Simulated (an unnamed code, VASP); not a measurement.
One calculation of SnSe2, two programs

File INCAR:

```
SYSTEM = SnSe2
PREC = Accurate
ENCUT = 520
EDIFF = 1E-6
ISMEAR = 0
SIGMA = 0.05
LREAL = .False.
LASPH = .True.
NELM = 80
ALGO = Normal
ISIF = 2
LWAVE = .False.
LCHARG = .True.
GGA = PE
LELF = .True.
LVHAR = .True.
NBANDS = 20
```

Contents of KPOINTS:

```
regular mesh
0
Gamma
  12 12 6
  0 0 0
```

File POSCAR:

```
SnSe2
1.0
    3.8109987816      0.0000000000      0.0000000000
   -1.9054993908      3.7334370934      0.0000000000
    0.0000000000      0.0000000000      6.1370000000
Sn Se
1 2
Direct
    0.0000000000      0.0000000000      0.0000000000
    0.3333333333      0.6666666667      0.2500000000
    0.6666666667      0.3333333333      0.7500000000
```

Input for the unnamed code:

```yaml
crystal:
  lattice:
    - [3.8109987816, 0.0, 0.0]
    - [-1.9054993908, 3.7334370934, 0.0]
    - [0.0, 0.0, 6.137]
  atoms:
    - { symbol: Sn, position: [0.0, 0.0, 0.0] }
    - { symbol: Se, position: [0.3333333333, 0.6666666667, 0.25] }
    - { symbol: Se, position: [0.6666666667, 0.3333333333, 0.75] }
basis:
  ecutwfc: 420
kpoints:
  mp_grid: { grid: [12, 12, 6] }
hamiltonian:
  xc: pbe
scf:
  occupations: { method: gaussian, width: 0.05 }
output:
  forces: true
  stress: true
  eigenvalues: true
```

Change from the starting cell: strain +0.1312 x Voigt [0, 1, 0, 0, 0, 0], atoms carried along.

Alike in both runs: task single point; functional PBE; k mesh 12 × 12 × 6; occupations gaussian, width 0.05 eV; no spin polarisation.

|  | VASP | unnamed code |
| --- | --- | --- |
| version | VASP 6.6.1 | unnamed code |
| potentials or method | VASP PAW PBE potentials, release 64 (Sn_d, Se) | scalar-relativistic, plane waves, PAW |
| plane-wave cutoff (eV) | 520 | 420 |
| valence electrons in the cell | 26 | 46 |

|  | VASP | unnamed code | unnamed code less VASP |
| --- | --- | --- | --- |
| gap on the k mesh at the Fermi level (eV) | 0.09 | 0.10 | +0.007 |
| least direct gap on the mesh (eV) | 0.09 | 0.10 | +0.007 |
| pressure (GPa) | -2.0 | -2.1 | -0.04 |
| traceless stress, the component that is largest in VASP (GPa) | -4.71 | -4.71 | -0.006 |
| rms of the force components (eV/Å) | 0.036 | 0.037 | +0.0011 |

Atom by atom the forces differ by 0.004 eV/Å (rms over components). VASP's potentials hold 26 valence electrons a cell and the unnamed code's 46, so a difference there can come from the potentials and not from the codes.

Cost of the runs:

- unnamed code: 13 s of wall time on 1 thread of an Intel Xeon 6975P-C (Granite Rapids), started by `dft run input.yaml --threads 1 --pin off --max-ram 2560MiB --backend cpu --events-out ev --progress --plain --runs-dir out`.

Each run was timed once on a host shared with other jobs, which can slow it. A time includes anything else that the run computed. The unnamed code was a development build. These times show the scale of the cost.
